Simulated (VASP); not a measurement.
Wanted: the native input for a VASP 6.6.1 run.

```yaml
Task: single point
Functional: r2SCAN
Dispersion: rVV10
Potentials_or_basis: VASP PAW PBE potentials, release 64 (B, P)
Cutoff: 550 eV
k_mesh: 10 × 10 × 10
Occupations: gaussian, width 0.02 eV
Spin: no spin polarisation
Dipole_correction: no
Further_INCAR_settings: ALGO = Normal; EDIFF = 1e-06; NBANDS = 11
```

BP:

```
B P
1.0
     0.00000    2.26530    2.26530
     2.26530    0.00000    2.26530
     2.26530    2.26530    0.00000
B P
1 1
Direct
  0.00000 0.00000 0.00000
  0.25000 0.25000 0.25000
```

The input as run:

POSCAR

```
BP
1.0
    0.0000000000      2.2653028635      2.2653028635
    2.2653028635      0.0000000000      2.2653028635
    2.2653028635      2.2653028635      0.0000000000
B P
1 1
Direct
    0.0000000000      0.0000000000      0.0000000000
    0.2500000000      0.2500000000      0.2500000000
```

INCAR.step1

```
  ALGO = Normal
  EDIFF = 1E-5
  ENCUT = 550
  GGA = PE
  GGA_COMPAT = F
  ISMEAR = 0
  LASPH = T
  LCHARG = F
  LREAL = F
  LWAVE = T
  NBANDS = 11
  NELM = 120
  PREC = Accurate
  SIGMA = 0.02
```

INCAR.step2

```
  ALGO = Normal
  BPARAM = 11.95
  CPARAM = 0.0093
  EDIFF = 1E-6
  ENCUT = 550
  GGA_COMPAT = F
  ISIF = 2
  ISMEAR = 0
  ISTART = 1
  IVDW_NL = 2
  LASPH = T
  LCHARG = F
  LMIXTAU = T
  LREAL = F
  LUSE_VDW = T
  LWAVE = F
  METAGGA = R2SCAN
  NBANDS = 11
  NELM = 120
  PREC = Accurate
  SIGMA = 0.02
```

KPOINTS

```
k-points
0
Gamma
  10 10 10
```

Potentials or basis: VASP PAW PBE potentials, release 64 (B, P).

Launch:

```sh
$ cat potpaw_PBE.64/B/POTCAR potpaw_PBE.64/P/POTCAR > POTCAR
$ cp INCAR.step1 INCAR
$ mpirun -np 1 vasp_std > vasp.out
$ cp INCAR.step2 INCAR
$ mpirun -np 1 vasp_std > vasp.out
```

It gave:

| Property | Result |
| --- | --- |
| Pressure | -0.4 GPa |
| Band gap on the k mesh | 1.41 eV (least direct gap 3.64 eV) |

Caveat: the PAW data sets were made with another functional, which shifts forces and pressure a little.

Wall time 87 s on 1 thread of Intel Xeon 8481C, on a shared host, peak memory 0.26 GiB.
